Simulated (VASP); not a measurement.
Runs of VASP 6.6.1 on Lu. The structure is that of space group P6_3/mmc (No. 194), or close to it. The cells are those of the table. 

```tsv
task	level	cell	k mesh	cutoff (eV)	grid for exact exchange (PRECFOCK)	share of exact exchange	gap on the mesh (eV)	pressure (GPa)	relaxed volume (Å³/atom)
single point	BLYP	a = 3.503, b = 3.503, c = 5.551 Å, angles 90.0, 90.0, 120.0°, 2 atoms	5 × 5 × 3	520	-	-	none	0.7	-
single point	r2SCAN+D4	a = 3.497, b = 3.497, c = 5.456 Å, angles 90.0, 90.0, 120.0°, 2 atoms	9 × 9 × 5	520	-	-	none	0.4	-
relaxation of cell and atoms	r2SCAN	relaxed from a = 3.503, b = 3.503, c = 5.551 Å, angles 90.0, 90.0, 120.0°, 2 atoms	9 × 9 × 5	600	-	-	none	0.0	29.32
single point	r2SCAN+D3(BJ)	a = 3.503, b = 3.503, c = 5.551 Å, angles 90.0, 90.0, 120.0°, 2 atoms	9 × 9 × 5	520	-	-	none	-1.3	-
single point	PBE0	a = 3.503, b = 3.503, c = 5.551 Å, angles 90.0, 90.0, 120.0°, 2 atoms	5 × 5 × 3	520	Normal	0.25	none	(b)	-
relaxation of cell and atoms	r2SCAN+D3(BJ)	relaxed from a = 3.503, b = 3.503, c = 5.551 Å, angles 90.0, 90.0, 120.0°, 2 atoms	9 × 9 × 5	600	-	-	none	0.0	(a)
single point	LDA	a = 3.503, b = 3.503, c = 5.551 Å, angles 90.0, 90.0, 120.0°, 2 atoms	5 × 5 × 3	520	-	-	none	-5.2	-
```

Alike in all rows: potentials or basis VASP PAW PBE potentials, release 64 (Lu); no spin polarisation; smearing fermi-dirac 0.05 eV.

Problem. Fill in the values left out.

Solution. (a) 28.72; (b) 2.2.

Caveats: some runs use coarse meshes; the PAW data sets were made with another functional, which shifts forces and pressure a little; spin-orbit coupling is left out, which moves the levels of the heavy elements; three body term missing (at least some runs).

A k mesh can miss the band edges, and the runs leave out spin-orbit coupling on Lu.

A gap of «none» marks levels without a gap at the run's occupations.

Wall time of the runs with 2 atoms in the input: LDA single point, 11 s on one MPI rank; BLYP single point, 73 s on one MPI rank; r2SCAN+D4 single point, 4.2 min on one MPI rank; r2SCAN+D3(BJ) single point, 6.1 min on one MPI rank; r2SCAN cell relaxation, 31 min on one MPI rank; PBE0 single point, 34 min on 4 MPI ranks; r2SCAN+D3(BJ) cell relaxation, 61 min on one MPI rank. They ran on various AMD EPYC and Intel Xeon processors. Launch command of the longest: `mpirun -np 1 vasp_std > vasp.out`. Each time covers all that its run computed. The hosts were shared, so the times are rough.
